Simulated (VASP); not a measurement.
The system is WSO, a slab with vacuum.

```xyz
3
Lattice="2.9921 0.0000 0.0000 -1.4960 2.5912 0.0000 0.0000 0.0000 30.2124" Properties=species:S:1:pos:R:3 pbc="T T T"
W     0.0000    1.7275    9.1565
O     1.4960    0.8637   10.3105
S     1.4960    0.8637    7.5330
```

Base run:

| Quantity | Value |
| --- | --- |
| Program | VASP 6.6.1 |
| Functional | PBE |
| Potentials or basis | VASP PAW PBE potentials, release 64 (W_sv, O, S) |
| Cutoff | 520 eV |
| k mesh | 9 × 9 × 1 |
| Occupations | gaussian, width 0.01 eV |
| Spin | no spin polarisation |

Its results: band gap on the k mesh 1.54 eV (least direct gap 2.37 eV); largest force 0.523 eV/Å.

Question: The run is repeated on the same cell with these changes: functional from PBE to r2SCAN. What comes out?

Answer: Band gap on the k mesh 1.66 eV (least direct gap 2.57 eV); largest force 0.204 eV/Å.

Caveats: spin-orbit coupling is left out, which moves the levels of the heavy elements; the PAW data sets were made with another functional, which shifts forces and pressure a little (at least some runs).

A k mesh can miss the band edges.

Wall-clock times with 3 atoms in the input: PBE single point, 3 min; r2SCAN single point, 12 min. They ran on one MPI rank of Intel Xeon 8259CL. Launch command: `mpirun -np 1 vasp_std > vasp.out`. The times give a sense of scale, and aren't a controlled comparison. The hosts were shared with other jobs, which can slow a run.
